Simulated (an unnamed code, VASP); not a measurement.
# Two plane-wave programs on Bi3Ru

File POSCAR:

```
Bi3Ru
1.0
    5.1729721500      0.0000000000      0.0000000000
    0.0000000000      5.1729721500      0.0000000000
    0.0000000000      0.0000000000      5.1729721500
Ru Bi
1 3
Direct
    0.0000000000      0.0000000000      0.0000000000
    0.5000000000      0.0000000000      0.0000000000
    0.0000000000      0.5000000000      0.0000000000
    0.0000000000      0.0000000000      0.5000000000
```

Contents of INCAR.step1:

```
SYSTEM = Bi3Ru
PREC     = Accurate       ! precision mode
ENCUT    = 600            ! plane-wave cutoff, eV
ISMEAR   = -1             ! smearing method
SIGMA    = 0.0615         ! smearing width, eV
LREAL    = .FALSE.        ! projectors in reciprocal space
LASPH    = .TRUE.         ! aspherical terms in the spheres
NELM     = 100            ! most SCF steps
GGA      = PE             ! functional
ALGO     = Normal         ! electronic algorithm
EDIFF    = 1E-4           ! SCF threshold, eV
LWAVE    = .TRUE.         ! write WAVECAR
LCHARG   = .FALSE.        ! write CHGCAR
```

Contents of INCAR.step2:

```
SYSTEM = Bi3Ru
PREC     = Accurate       ! precision mode
ENCUT    = 600            ! plane-wave cutoff, eV
EDIFF    = 1E-6           ! SCF threshold, eV
ISMEAR   = -1             ! smearing method
SIGMA    = 0.0615         ! smearing width, eV
LREAL    = .FALSE.        ! projectors in reciprocal space
LASPH    = .TRUE.         ! aspherical terms in the spheres
NELM     = 100            ! most SCF steps
ALGO     = Normal         ! electronic algorithm
ISIF     = 3              ! what is computed and relaxed
LWAVE    = .FALSE.        ! write WAVECAR
LCHARG   = .FALSE.        ! write CHGCAR
METAGGA  = R2SCAN         ! meta-GGA
LMIXTAU  = .TRUE.       
IBRION   = 2              ! ionic algorithm
NSW      = 60             ! ionic steps
EDIFFG   = -0.01          ! ionic threshold
ISTART   = 1
```

The input KPOINTS:

```
Automatic mesh
0
G
  4 4 4
  0 0 0
```

Input for the unnamed code:

```yaml
crystal:
  lattice:
    - [5.17297215, 0.0, 0.0]
    - [0.0, 5.17297215, 0.0]
    - [0.0, 0.0, 5.17297215]
  atoms:
    - { symbol: Ru, position: [0.0, 0.0, 0.0] }
    - { symbol: Bi, position: [0.5, 0.0, 0.0] }
    - { symbol: Bi, position: [0.0, 0.5, 0.0] }
    - { symbol: Bi, position: [0.0, 0.0, 0.5] }
  symmetry: { tolerance: 0.0003 }
kpoints:
  mp_grid: { grid: [4, 4, 4], shift: [0, 0, 0] }
magnetization:
  spin_polarized: false
scf:
  occupations: { method: fermi_dirac, width: 0.0615 }
hamiltonian:
  pseudopotentials: { kind: paw }
  xc: r2scan
basis:
  ecutwfc: 500
output:
  forces: true
  stress: true
  eigenvalues: true
relax:
  max_steps: 40
  cell: {}
```

Alike in both runs: task relaxation of cell and atoms; functional r2SCAN; k mesh 4 × 4 × 4; occupations fermi-dirac, width 0.0615 eV; no spin polarisation.

```csv
,VASP,unnamed code
version,VASP 6.6.1,unnamed code
potentials or method,"VASP PAW PBE potentials, release 64 (Ru_pv, Bi_d), cutoff 600 eV",PAW plane waves
valence electrons in the cell,59,61
```

```tsv
	VASP	unnamed code	unnamed code less VASP
gap on the k mesh at the Fermi level, each at its own relaxed structure (eV)	none	none	-
relaxed volume (Å³/atom)	37.47	37.36	-0.112
relaxed length of the cell vector where the two differ most (Å)	5.312	5.307	-0.0053
```

VASP's potentials were made for PBE, not for r2SCAN. A gap of «none» marks a metal or a gap that the smearing closes. VASP's potentials hold 59 valence electrons a cell and the unnamed code's 61, so a difference there can come from the potentials and not from the codes.

Neither program's run includes spin-orbit coupling.

Cost of the runs:

|  | unnamed code | VASP |
| --- | --- | --- |
| wall time | 24 s | not given |
| run on | 1 thread | 1 core |
| processor | Intel Xeon 6975P-C (Granite Rapids) | Intel Xeon 6975P-C (Granite Rapids) |
| launch command | `dft run input.yaml --threads 1 --pin off --max-ram 2560MiB --backend cpu --events-out ev --progress --plain --runs-dir out` | `mpirun -np 1 vasp_std > vasp.out` |

Each run was timed once on a host shared with other jobs, which can slow it. The unnamed code's time covers its whole relaxation, of 5 steps. The unnamed code was a development build. These times show the scale of the cost.
